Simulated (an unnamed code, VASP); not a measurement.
# Two plane-wave programs on HgTe

```xyz
2
Lattice="0.0000 3.2176 3.2176 3.2176 0.0000 3.2176 3.2176 3.2176 0.0000" Properties=species:S:1:pos:R:3 pbc="T T T"
Hg    0.0000    0.0000    0.0000
Te    1.6088    1.6088    1.6088
```

Alike in both runs: functional LDA; k mesh 9 × 9 × 9; occupations fermi-dirac, width 0.1 eV; no spin polarisation.

The unnamed code relaxed the structure, and its values are those at the end. VASP's run is a single point on that final structure, the one shown.

|  | VASP | unnamed code |
| --- | --- | --- |
| version | VASP 6.6.1 | unnamed code |
| potentials or method | VASP PAW LDA potentials, release 64 (Hg, Te), cutoff 520 eV | PAW plane waves |
| valence electrons in the cell | 18 | 36 |

|  | VASP | unnamed code | unnamed code less VASP |
| --- | --- | --- | --- |
| gap on the k mesh at the Fermi level (eV) | none | none | - |
| pressure (GPa) | 0.3 | 0.0 | -0.26 |

LDA's correlation is that of Perdew and Zunger in VASP and of Perdew and Wang (1992) in the unnamed code. A gap of «none» marks a metal or a gap that the smearing closes. VASP's potentials hold 18 valence electrons a cell and the unnamed code's 36, so a difference there can come from the potentials and not from the codes.

Neither program's run includes spin-orbit coupling.

Run times:

- unnamed code: 5.9 s of wall time on 2 threads of an AMD EPYC 9R14 (Zen 4), started by `dft run input.yaml --threads 2 --pin off --max-ram 5632MiB --backend cpu --events-out ev --progress --plain --runs-dir out`.

Each time is that of a single run on a shared host, so it is rough. The unnamed code's time covers its whole relaxation, of 4 steps. The unnamed code was a development build. These times show the scale of the cost.
